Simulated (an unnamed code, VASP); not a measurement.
**HfO2 in VASP and in the unnamed code**

Contents of INCAR:

```
SYSTEM = HfO2
PREC = Accurate ; ENCUT = 520
EDIFF = 1E-6 ; ISMEAR = 0
SIGMA = 0.05 ; LREAL = .FALSE.
LASPH = .TRUE. ; NELM = 80
ALGO = Normal ; ISIF = 2
LWAVE = .FALSE. ; LCHARG = .TRUE.
GGA = PE ; LELF = .TRUE.
LVHAR = .TRUE. ; NBANDS = 56
```

The input KPOINTS:

```
Automatic mesh
0
G
  6 6 2
  0 0 0
```

POSCAR

```
HfO2
1.0
   -3.6043047991      0.0000000000      0.0000000000
    0.0000000000     -3.6043047991      0.0000000000
    0.0000000000      0.0000000000     11.5279346079
Hf O
4 8
Direct
    0.5000000000      0.5000000000      0.1842033706
    0.5000000000      0.5000000000      0.6408304667
    1.0000000000      1.0000000000      0.4125169186
    1.0000000000      1.0000000000      0.8691440147
    0.0000000000      0.5000000000      0.2724475127
    0.0000000000      0.5000000000      0.7290746088
    0.5000000000      0.0000000000      0.3242727765
    0.5000000000      0.0000000000      0.7808998726
    0.5000000000      0.0000000000      0.0959592284
    0.5000000000      0.0000000000      0.5525863245
    0.0000000000      0.5000000000      0.0441339646
    0.0000000000      0.5000000000      0.5007610607
```

Input for the unnamed code:

```yaml
crystal:
  lattice:
    - [-3.6043047991, 0.0, 0.0]
    - [0.0, -3.6043047991, 0.0]
    - [0.0, 0.0, 11.5279346079]
  atoms:
    - { symbol: Hf, position: [0.5, 0.5, 0.1842033706] }
    - { symbol: Hf, position: [0.5, 0.5, 0.6408304667] }
    - { symbol: Hf, position: [1.0, 1.0, 0.4125169186] }
    - { symbol: Hf, position: [1.0, 1.0, 0.8691440147] }
    - { symbol: O, position: [0.0, 0.5, 0.2724475127] }
    - { symbol: O, position: [0.0, 0.5, 0.7290746088] }
    - { symbol: O, position: [0.5, 0.0, 0.3242727765] }
    - { symbol: O, position: [0.5, 0.0, 0.7808998726] }
    - { symbol: O, position: [0.5, 0.0, 0.0959592284] }
    - { symbol: O, position: [0.5, 0.0, 0.5525863245] }
    - { symbol: O, position: [0.0, 0.5, 0.0441339646] }
    - { symbol: O, position: [0.0, 0.5, 0.5007610607] }
basis:
  ecutwfc: 420
kpoints:
  mp_grid: { grid: [6, 6, 2] }
hamiltonian:
  xc: pbe
scf:
  occupations: { method: gaussian, width: 0.05 }
output:
  forces: true
  stress: true
  eigenvalues: true
```

Alike in both runs: task single point; functional PBE; k mesh 6 × 6 × 2; occupations gaussian, width 0.05 eV; no spin polarisation.

|  | VASP | unnamed code |
| --- | --- | --- |
| version | VASP 6.6.1 | unnamed code |
| potentials or method | VASP PAW PBE potentials, release 64 (Hf_pv, O) | scalar-relativistic, plane waves, PAW |
| plane-wave cutoff (eV) | 520 | 420 |
| valence electrons in the cell | 88 | 152 |

The unnamed code gave:

| Property | Result |
| --- | --- |
| gap on the k mesh at the Fermi level (eV) | none |
| pressure (GPa) | -7.0 |
| traceless stress, the component that is largest in VASP (GPa) | -12.39 |
| rms of the force components (eV/Å) | 1.347 |

Question: Which values does VASP return?

Answer: gap on the k mesh at the Fermi level (eV): none; pressure (GPa): -9.5; traceless stress, the component that is largest in VASP (GPa): -12.27; rms of the force components (eV/Å): 1.317.

Atom by atom the forces differ by 0.048 eV/Å (rms over components). A gap of «none» marks a metal or a gap that the smearing closes. VASP's potentials hold 88 valence electrons a cell and the unnamed code's 152, so a difference there can come from the potentials and not from the codes.

Neither program's run includes spin-orbit coupling.

Cost of the runs:

- unnamed code: 23 s of wall time on 2 threads of an Arm Neoverse V2, started by `dft run input.yaml --threads 2 --pin off --max-ram 5120MiB --backend cpu --events-out ev --progress --plain --runs-dir out`.

Each time is that of a single run on a host shared with other jobs, which can slow it. A time includes anything else that the run computed. The unnamed code was a development build.
